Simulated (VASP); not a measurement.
A run of VASP 6.6.1:

The input INCAR:

```
  PREC = Accurate
  ENCUT = 500
  EDIFF = 1E-6
  ISMEAR = -1
  SIGMA = 0.05
  LREAL = F
  LASPH = T
  NELM = 120
  ALGO = Normal
  ISIF = 2
  LWAVE = F
  LCHARG = F
  GGA = PE
  NBANDS = 30
  GGA_COMPAT = F
```

Contents of KPOINTS:

```
regular mesh
0
Gamma
  6 6 6
```

Contents of POSCAR:

```
In3As
1.0
    4.6950034725      0.0000000000      0.0000000000
    0.0000000000      4.6950034725      0.0000000000
    0.0000000000      0.0000000000      4.6950034725
In As
3 1
Direct
    0.5000000000      0.5000000000      0.0000000000
    0.5000000000      0.0000000000      0.5000000000
    0.0000000000      0.5000000000      0.5000000000
    0.0000000000      0.0000000000      0.0000000000
```

Potentials or basis: VASP PAW PBE potentials, release 64 (In_d, As).

Command:

```bash
$ cat potpaw_PBE.64/In_d/POTCAR potpaw_PBE.64/As/POTCAR > POTCAR
$ mpirun -np 1 vasp_std > vasp.out
```

Hardware: 1 thread of Intel Xeon 8481C, on a shared host.

Task: Estimate the wall time of this run.

Result: Run time: 52 s on 1 thread of Intel Xeon 8481C (shared host), peak memory 0.22 GiB. Counts: scf iterations 12, k points 20.
